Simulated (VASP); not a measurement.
Write the native input for VASP 6.6.1 that does the following.

```
Task                   : single point
Functional             : PBE
Potentials or basis    : VASP PAW PBE potentials, release 64 (Ca_sv, B)
Cutoff                 : 520 eV
k mesh                 : 6 × 6 × 6
Occupations            : gaussian, width 0.1 eV
Spin                   : no spin polarisation
Dipole correction      : no
Further INCAR settings : ALGO = Normal; EDIFF = 1e-06; NBANDS = 22
```

The structure of Ca2B3 lies in POSCAR:

```
Ca2B3
1.0
    1.6349004426      0.9439102106      8.0592430962
   -1.6349004426      0.9439102106      8.0592430962
    0.0000000000     -1.8878204213      8.0592430962
Ca B
2 3
Direct
    0.4144915108      0.4144915108      0.4144915108
    0.5855084892      0.5855084892      0.5855084892
    0.0000000000      0.0000000000      0.0000000000
    0.1665027726      0.1665027726      0.1665027726
    0.8334972274      0.8334972274      0.8334972274
```

The input as run:

INCAR

```
ALGO     = Normal         # electronic algorithm
EDIFF    = 1E-6           # SCF threshold, eV
ENCUT    = 520            # plane-wave cutoff, eV
GGA      = PE             # functional
ISIF     = 2              # what is computed and relaxed
ISMEAR   = 0              # smearing method
LASPH    = True           # aspherical terms in the spheres
LCHARG   = False          # write CHGCAR
LREAL    = False          # projectors in reciprocal space
LWAVE    = False          # write WAVECAR
NBANDS   = 22             # bands
NELM     = 100            # most SCF steps
PREC     = Accurate       # precision mode
SIGMA    = 0.1            # smearing width, eV
```

KPOINTS

```
k-points
0
Gamma
  6 6 6
```

Potentials or basis: VASP PAW PBE potentials, release 64 (Ca_sv, B).

Run with:

```sh
$ cat potpaw_PBE.64/Ca_sv/POTCAR potpaw_PBE.64/B/POTCAR > POTCAR
$ mpirun -np 1 vasp_std > vasp.out
```

It gave:

- Pressure: 0.2 GPa
- Largest force: 0.022 eV/Å
- Band gap on the k mesh: zero (an odd number of electrons rules out a gap without spin polarisation)

Caveat: the k points lie up to 0.37 Å⁻¹ apart, too coarse for converged energies and pressures of a metal; an odd number of electrons without spin polarisation forces a metal; a magnetic or distorted state may lie lower.

Wall time 5.1 min on 1 thread of Intel(R) Xeon(R) 6975P-C (Granite Rapids) (shared host), peak memory 0.53 GiB.
